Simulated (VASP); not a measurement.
# AlNi (Pm-3m) in VASP: a series of runs

AlNi is run at these levels: PBE; tasks: relaxation of cell and atoms, single point.

Everything below comes from runs of VASP 6.6.1. Logs are shortened: lines on timing, memory, paths and dates and some standing lists are left out, and cuts for length are marked.

## 1. The cell of the first run

It takes space group Pm-3m (No. 221, cubic). The conventional cell has a = 2.860 Å, b = 2.860 Å, c = 2.860 Å, α = 90.00°, β = 90.00°, γ = 90.00°. Within 3.3 Å of Ni (site symmetry m-3m) lie 8 Al at 2.48 Å and 6 Ni at 2.86 Å. Al (site symmetry m-3m) has 8 Ni at 2.48 Å and 6 Al at 2.86 Å within 3.3 Å.

## 2. Relaxation of cell and atoms, PBE

File INCAR:

```
PREC = Accurate
ENCUT = 600
EDIFF = 1E-7
ISMEAR = 0
SIGMA = 0.1
LREAL = F
LASPH = T
NELM = 120
ALGO = Normal
ISIF = 3
LWAVE = F
LCHARG = F
GGA = PE
IBRION = 2
NSW = 100
EDIFFG = -0.002
GGA_COMPAT = F
NELMIN = 4
```

File KPOINTS:

```
Automatic mesh
0
Gamma
  14 14 14
```

File POSCAR:

```
AlNi
1.0
    2.8600000000      0.0000000000      0.0000000000
    0.0000000000      2.8600000000      0.0000000000
    0.0000000000      0.0000000000      2.8600000000
Ni Al
1 1
Direct
    0.0000000000      0.0000000000      0.0000000000
    0.5000000000      0.5000000000      0.5000000000
```

Potentials or basis: VASP PAW PBE potentials, release 64 (Ni, Al).

Command:

```
$ cat potpaw_PBE.64/Ni/POTCAR potpaw_PBE.64/Al/POTCAR > POTCAR
$ mpirun -np 1 vasp_std > vasp.out
```

OUTCAR:

```text
PREC = Accurate
   ENCUT = 600
   EDIFF = 1E-7
   ISMEAR = 0
   LREAL = F
   LASPH = T
   NELM = 120
   ISIF = 3
   GGA = PE
   IBRION = 2
   NSW = 100
   EDIFFG = -0.002
   NELMIN = 4

 ion  position               nearest neighbor table
   1  0.000  0.000  0.000-   2 2.48   2 2.48   2 2.48   2 2.48   2 2.48   2 2.48   2 2.48   2 2.48

   2  0.500  0.500  0.500-   1 2.48   1 2.48   1 2.48   1 2.48   1 2.48   1 2.48   1 2.48   1 2.48

  LATTYP: Found a simple cubic cell.
 ALAT       =     2.8600000000

  Lattice vectors:

 A1 = (   2.8600000000,   0.0000000000,   0.0000000000)
 A2 = (   0.0000000000,   2.8600000000,   0.0000000000)
 A3 = (   0.0000000000,   0.0000000000,   2.8600000000)

Analysis of symmetry for initial positions (statically):
=====================================================================
 Subroutine PRICEL returns:
 Original cell was already a primitive cell.

 Routine SETGRP: Setting up the symmetry group for a
 simple cubic supercell.

 Subroutine GETGRP returns: Found 48 space group operations
 (whereof 48 operations were pure point group operations)
 out of a pool of 48 trial point group operations.

The static configuration has the point symmetry O_h .

Analysis of symmetry for dynamics (positions and initial velocities):
=====================================================================
 Subroutine PRICEL returns:
 Original cell was already a primitive cell.

 Routine SETGRP: Setting up the symmetry group for a
 simple cubic supercell.

 Subroutine GETGRP returns: Found 48 space group operations
 (whereof 48 operations were pure point group operations)
 out of a pool of 48 trial point group operations.

The dynamic configuration has the point symmetry O_h .

 Subroutine INISYM returns: Found 48 space group operations
 (whereof 48 operations are pure point group operations),
 and found     1 'primitive' translations

----------------------------------------------------------------------------------------

                                     Primitive cell

  volume of cell :      23.3937

  direct lattice vectors                    reciprocal lattice vectors
     2.860000000  0.000000000  0.000000000     0.349650350  0.000000000  0.000000000
     0.000000000  2.860000000  0.000000000     0.000000000  0.349650350  0.000000000
     0.000000000  0.000000000  2.860000000     0.000000000  0.000000000  0.349650350

  length of vectors
     2.860000000  2.860000000  2.860000000     0.349650350  0.349650350  0.349650350

  position of ions in fractional coordinates (direct lattice)
     0.000000000  0.000000000  0.000000000
     0.500000000  0.500000000  0.500000000

  ion indices of the primitive-cell ions
   primitive index   ion index
                 1           1
                 2           2

----------------------------------------------------------------------------------------

 KPOINTS: Automatic mesh

Automatic generation of k-mesh.
 Grid dimensions read from file:
 generate k-points for:   14   14   14

 Generating k-lattice:

  Cartesian coordinates                     Fractional coordinates (reciprocal lattice)
     0.024975025  0.000000000  0.000000000     0.071428571  0.000000000  0.000000000
     0.000000000  0.024975025  0.000000000     0.000000000  0.071428571  0.000000000
     0.000000000  0.000000000  0.024975025     0.000000000  0.000000000  0.071428571

  Length of vectors
     0.024975025  0.024975025  0.024975025

  Shift w.r.t. Gamma in fractional coordinates (k-lattice)
     0.000000000  0.000000000  0.000000000

 Subroutine IBZKPT returns following result:
 ===========================================

 Found    120 irreducible k-points:

 Following reciprocal coordinates:
            Coordinates               Weight
  0.000000  0.000000  0.000000      1.000000
  0.071429  0.000000  0.000000      6.000000
  0.142857  0.000000  0.000000      6.000000
  0.214286  0.000000  0.000000      6.000000
  0.285714  0.000000  0.000000      6.000000
  0.357143  0.000000  0.000000      6.000000
[... 16 lines left out ...]
  0.285714  0.214286  0.000000     24.000000
  0.357143  0.214286  0.000000     24.000000
 [... further k-points ...]
   k-points           NKPTS =    120   k-points in BZ     NKDIM =    120   number of bands    NBANDS=     10
   number of dos      NEDOS =    301   number of ions     NIONS =      2
   total plane-waves  NPLWV =  13824
   dimension x,y,z NGX =    24 NGY =   24 NGZ =   24
   dimension x,y,z NGXF=    48 NGYF=   48 NGZF=   48
   ions per type =               1   1
   NGX,Y,Z   is equivalent  to a cutoff of  13.95, 13.95, 13.95 a.u.
   NGXF,Y,Z  is equivalent  to a cutoff of  27.90, 27.90, 27.90 a.u.
 SYSTEM =  unknown system
   PREC   = accura    normal or accurate (medium, high low for compatibility)
   ISTART =      0    job   : 0-new  1-cont  2-samecut
   ICHARG =      2    charge: 1-file 2-atom 10-const
   ISPIN  =      1    spin polarized calculation?
   LNONCOLLINEAR =      F non collinear calculations
   LSORBIT =      F    spin-orbit coupling
   LASPH  =      T    aspherical Exc in radial PAW
   ENCUT  =  600.0 eV  44.10 Ry    6.64 a.u.   5.71  5.71  5.71*2*pi/ulx,y,z
   NELM   =    120;   NELMIN=  4; NELMDL= -5     # of ELM steps
   EDIFF  = 0.1E-06   stopping-criterion for ELM
   LREAL  =      F    real-space projection
   EDIFFG = -.2E-02   stopping-criterion for IOM
   NSW    =    100    number of steps for IOM
   IBRION =      2    ionic relax: 0-MD 1-quasi-New 2-CG
   NFREE  =      1    steps in history (QN), initial steepest desc. (CG)
   ISIF   =      3    stress and relaxation
   ISYM   =      2    0-nonsym 1-usesym 2-fastsym
   POTIM  = 0.5000    time-step for ionic-motion
   TEBEG  =    0.0;   TEEND  =   0.0 temperature during run
   PSTRESS=    0.0 pullay stress
   NELECT =      13.0000    total number of electrons
   NUPDOWN=      -1.0000    fix difference up-down
   EMIN   =  10.00;   EMAX   =-10.00  energy-range for DOS
   EFERMI =   0.00;   METHOD = LEGACY
   ISMEAR =     0;   SIGMA  =   0.10  broadening in eV -4-tet -1-fermi 0-gaus
   EFERMI_NEDOS =   21; number of points for ismear=-14 and -15
   IALGO  =     38    algorithm
   IMIX   =      4    mixing-type and parameters
     AMIX     =   0.40;   BMIX     =  1.00
     AMIX_MAG =   1.60;   BMIX_MAG =  1.00
  volume/ion in A,a.u.               =      11.70        78.93
  Fermi-wavevector in a.u.,A,eV,Ry     =   1.345932  2.543443 24.647417  1.811534
  Thomas-Fermi vector in A             =   2.473805
   LORBIT       =      0    0 simple, 1 ext, 2 COOP (PROOUT), +10 PAW based schemes
   GGA     = PE    functional components
   LHFCALC =     F    Hartree Fock is set to
   AEXX    =    0.0000 exact exchange contribution
   IVDW    =     0    specifies the selected vdW correction
   LEPSILON=     F    determine dielectric tensor
   LRPA    =     F    only Hartree local field effects (RPA)
 conjugate gradient relaxation of ions
 non-spin polarized calculation
 Gauss-broadening in eV      SIGMA  =   0.10
  energy-cutoff  :      600.00
  volume of cell :       23.39
 maximum number of plane-waves:       804
 NGX is ok and might be reduce to    24

--------------------------------------- Ionic step        1  -------------------------------------------

 number of electron      13.0000010 magnetization

 Free energy of the ion-electron system (eV)
  ---------------------------------------------------
  ext. energy  EPLUGINS =         0.00000000
  ---------------------------------------------------
  free energy    TOTEN  =       -10.52450339 eV

  energy without entropy =      -10.51943145  energy(sigma->0) =      -10.52196742

 E-fermi :  10.2879     XC(G=0): -12.1541

 val. band max:       10.2796384868   @ k =   0.3571   0.2143   0.0714
 cond. band min:      10.2885618200   @ k =   0.3571   0.1429   0.1429
 fundamental gap:      0.0089233332
 Fermi energy:        10.2878620864

 k-point     1 :       0.0000    0.0000    0.0000
  band No.  band energies     occupation
      1      -0.9804      2.00000
      2       6.9863      2.00000
      3       6.9863      2.00000
      4       8.7321      2.00000
      5       8.7321      2.00000
      6       8.7321      2.00000
      7      15.9127      0.00000
      8      15.9127      0.00000
      9      15.9127      0.00000
     10      18.5149      0.00000

 k-point     2 :       0.0714    0.0000    0.0000
  band No.  band energies     occupation
      1      -0.8850      2.00000
      2       6.9796      2.00000
      3       7.0091      2.00000
      4       8.6900      2.00000
      5       8.6900      2.00000
      6       8.7366      2.00000
      7      14.9165      0.00000
      8      16.0389      0.00000
      9      16.0389      0.00000
     10      18.5190      0.00000

 k-point     3 :       0.1429    0.0000    0.0000
  band No.  band energies     occupation
      1      -0.6000      2.00000
      2       6.9352      2.00000
      3       7.0740      2.00000
      4       8.5766      2.00000
      5       8.5766      2.00000
      6       8.7491      2.00000
      7      13.2981      0.00000
      8      16.4055      0.00000
      9      16.4055      0.00000
     10      18.5309      0.00000
[... 322 lines left out ...]
 VOLUME and BASIS-vectors are now :
 -----------------------------------------------------------------------------
  energy-cutoff  :      600.00
  volume of cell :       24.88
      direct lattice vectors                 reciprocal lattice vectors
     2.919263350 -0.000000000  0.000000000     0.342552172  0.000000000  0.000000000
    -0.000000000  2.919263350  0.000000000     0.000000000  0.342552172  0.000000000
    -0.000000000 -0.000000000  2.919263350    -0.000000000 -0.000000000  0.342552172

 POSITION                                       TOTAL-FORCE (eV/Angst)
 -----------------------------------------------------------------------------------
      0.00000      0.00000      0.00000         0.000000     -0.000000      0.000000
      1.45963      1.45963      1.45963        -0.000000      0.000000      0.000000
 -----------------------------------------------------------------------------------
    total drift:                                0.000000      0.000000      0.000000

  FREE ENERGIE OF THE ION-ELECTRON SYSTEM (eV)
  ---------------------------------------------------
  free  energy   TOTEN  =       -10.5305214019 eV

  energy  without entropy=      -10.5253129247  energy(sigma->0) =      -10.52791716

--------------------------------------- Ionic step        3  -------------------------------------------

 number of electron      13.0000013 magnetization

 Free energy of the ion-electron system (eV)
  ---------------------------------------------------
  ext. energy  EPLUGINS =         0.00000000
  ---------------------------------------------------
  free energy    TOTEN  =       -10.53912908 eV

  energy without entropy =      -10.53399576  energy(sigma->0) =      -10.53656242

 E-fermi :   9.8298     XC(G=0): -11.9877

 val. band max:        9.8190858792   @ k =   0.3571   0.1429   0.1429
 cond. band min:       9.8642148197   @ k =   0.3571   0.2857   0.0714
 fundamental gap:      0.0451289405
 Fermi energy:         9.8297674472

 k-point     1 :       0.0000    0.0000    0.0000
  band No.  band energies     occupation
      1      -1.1859      2.00000
      2       6.6946      2.00000
      3       6.6946      2.00000
      4       8.3451      2.00000
      5       8.3451      2.00000
      6       8.3451      2.00000
      7      15.3063      0.00000
      8      15.3063      0.00000
      9      15.3063      0.00000
     10      17.9440      0.00000

 k-point     2 :       0.0714    0.0000    0.0000
  band No.  band energies     occupation
      1      -1.0928      2.00000
      2       6.6873      2.00000
      3       6.7163      2.00000
      4       8.3049      2.00000
      5       8.3049      2.00000
      6       8.3493      2.00000
      7      14.3375      0.00000
      8      15.4294      0.00000
      9      15.4294      0.00000
     10      17.9507      0.00000

 k-point     3 :       0.1429    0.0000    0.0000
  band No.  band energies     occupation
      1      -0.8146      2.00000
      2       6.6411      2.00000
      3       6.7777      2.00000
      4       8.1964      2.00000
      5       8.1964      2.00000
      6       8.3612      2.00000
      7      12.7499      0.00000
      8      15.7875      0.00000
      9      15.7875      0.00000
     10      17.9701      0.00000
[... 286 lines left out ...]
 VOLUME and BASIS-vectors are now :
 -----------------------------------------------------------------------------
  energy-cutoff  :      600.00
  volume of cell :       24.22
      direct lattice vectors                 reciprocal lattice vectors
     2.893151801 -0.000000000  0.000000000     0.345643806  0.000000000  0.000000000
    -0.000000000  2.893151801  0.000000000     0.000000000  0.345643806  0.000000000
    -0.000000000 -0.000000000  2.893151801    -0.000000000 -0.000000000  0.345643806

 POSITION                                       TOTAL-FORCE (eV/Angst)
 -----------------------------------------------------------------------------------
      0.00000      0.00000      0.00000         0.000000     -0.000000      0.000000
      1.44658      1.44658      1.44658        -0.000000      0.000000      0.000000
 -----------------------------------------------------------------------------------
    total drift:                                0.000000      0.000000      0.000000

  FREE ENERGIE OF THE ION-ELECTRON SYSTEM (eV)
  ---------------------------------------------------
  free  energy   TOTEN  =       -10.5391290756 eV

  energy  without entropy=      -10.5339957603  energy(sigma->0) =      -10.53656242

 reached required accuracy - stopping structural energy minimisation
```

Run time: 52 s. Hardware: 1 thread of Intel Xeon 8481C, shared host; peak memory 0.17 GiB.

What came out:

```
Free energy                           : -10.5391 eV
Relaxed volume                        : 12.11 Å³/atom
Relaxed cell                          : a = 2.893 Å, b = 2.893 Å, c = 2.893 Å, α = 90.00°, β = 90.00°, γ = 90.00°
Space group after relaxing (to 0.1 Å) : Pm-3m (No. 221)
Energy gained by relaxing             : 7.3 meV/atom
Ionic steps                           : 3
Pressure after relaxing               : 0.0 GPa
Band gap on the k mesh                : zero (an odd number of electrons rules out a gap without spin polarisation)
```

Step by step:
```
step  energy change (eV)  largest force (eV/Å)  pressure (GPa)  volume (Å³)
   1              0.0000                0.0000            5.88        23.39
   2             -0.0060                0.0000           -4.06        24.88
   3             -0.0146                0.0000           -0.02        24.22
```

Final structure:
```cif
data_structure
_symmetry_space_group_name_H-M 'P 1'
_symmetry_Int_Tables_number 1
_cell_length_a 2.8932
_cell_length_b 2.8932
_cell_length_c 2.8932
_cell_angle_alpha 90.000
_cell_angle_beta 90.000
_cell_angle_gamma 90.000
_cell_volume 24.22
loop_
_atom_site_label
_atom_site_type_symbol
_atom_site_fract_x
_atom_site_fract_y
_atom_site_fract_z
_atom_site_occupancy
Ni1 Ni 0.00000 0.00000 0.00000 1
Al1 Al 0.50000 0.50000 0.50000 1
```

Spin polarisation is off, so any magnetic state and its effect on volume and gap are missing.

(Continued in part 2 of 2.)

The gap in the log of VASP goes by the Fermi energy; the results here count the filled bands.